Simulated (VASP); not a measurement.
A run of VASP 6.6.1:

The input INCAR:

```
SYSTEM = Fe
PREC = Accurate
ENCUT = 520
EDIFF = 1E-6
ISMEAR = -1
SIGMA = 0.1
LREAL = .False.
LASPH = .True.
NELM = 150
ALGO = Normal
ISIF = 2
LWAVE = .False.
LCHARG = .False.
ISPIN = 2
MAGMOM = 2.5 2.5 2.5 2.5
LORBIT = 11
LMAXMIX = 4
LDIPOL = .True.
IDIPOL = 3
DIPOL = 0.5 0.5 0.500
GGA = PE
NBANDS = 28
```

The input KPOINTS:

```
Automatic mesh
0
Gamma
  11 11 1
  0 0 0
```

File POSCAR:

```
Fe
1.0
    4.0041382870      0.0000000000      0.0000000000
   -2.0020691435      3.4676854768      0.0000000000
    0.0000000000      0.0000000000     15.4520000000
Fe
4
Direct
    0.0000000000      0.0000000000      0.4270529937
    0.3333333333      0.6666666667      0.4873892144
    0.6666666667      0.3333333333      0.5126107748
    0.0000000000      0.0000000000      0.5729470169
```

Potentials or basis: VASP PAW PBE potentials, release 64 (Fe).

Command:

```bash
$ cat potpaw_PBE.64/Fe/POTCAR > POTCAR
$ mpirun -np 1 vasp_std > vasp.out
```

Hardware: 1 thread of Intel(R) Xeon(R) Platinum 8259CL CPU @ 2.50GHz (Skylake/Cascade Lake), on a shared host.

How long does it take, and how much memory?

Run time: 7.7 min on 1 thread of Intel(R) Xeon(R) Platinum 8259CL CPU @ 2.50GHz (Skylake/Cascade Lake), on a shared host, peak memory 0.45 GiB. Counts: scf iterations 30, k points 16.
